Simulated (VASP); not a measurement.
The system is CuCl2.

```xyz
3
Lattice="0.0000 3.0439 3.0439 3.0439 0.0000 3.0439 3.0439 3.0439 0.0000" Properties=species:S:1:pos:R:3 pbc="T T T"
Cu    0.0000    0.0000    0.0000
Cl    1.5219    1.5219    1.5219
Cl    4.5658    4.5658    4.5658
```

Base run:

* Program: VASP 6.6.1
* Functional: LDA
* Potentials or basis: VASP PAW LDA potentials, release 64 (Cu, Cl)
* Cutoff: 600 eV
* k mesh: 5 × 5 × 5
* Occupations: gaussian, width 0.05 eV
* Spin: collinear spin
* Starting moments: [1.0, 0.0, 0.0] μB
* Fixed moment: 1 μB

Its results: pressure -3.8 GPa; net moment 1.00 μB per cell.

The run is repeated on the same cell with these changes: fixed moment from 1 μB to none. What comes out?

Pressure -4.5 GPa; net moment 0.00 μB per cell.

Caveats: the cell stands under tension; the total moment is fixed, so each spin has its own Fermi level and the state may be an excited one (at least some runs); a cell with one magnetic atom can't hold antiferromagnetic order, which such compounds often take (at least some runs).

Cost: of two timed runs behind this (LDA single point; inputs of 3 atoms), the shorter took 46 s of wall time and the longer 78 s, on one MPI rank of Intel Xeon 8481C. Launch command: `mpirun -np 1 vasp_std > vasp.out`. The hosts were shared, so the times are rough.
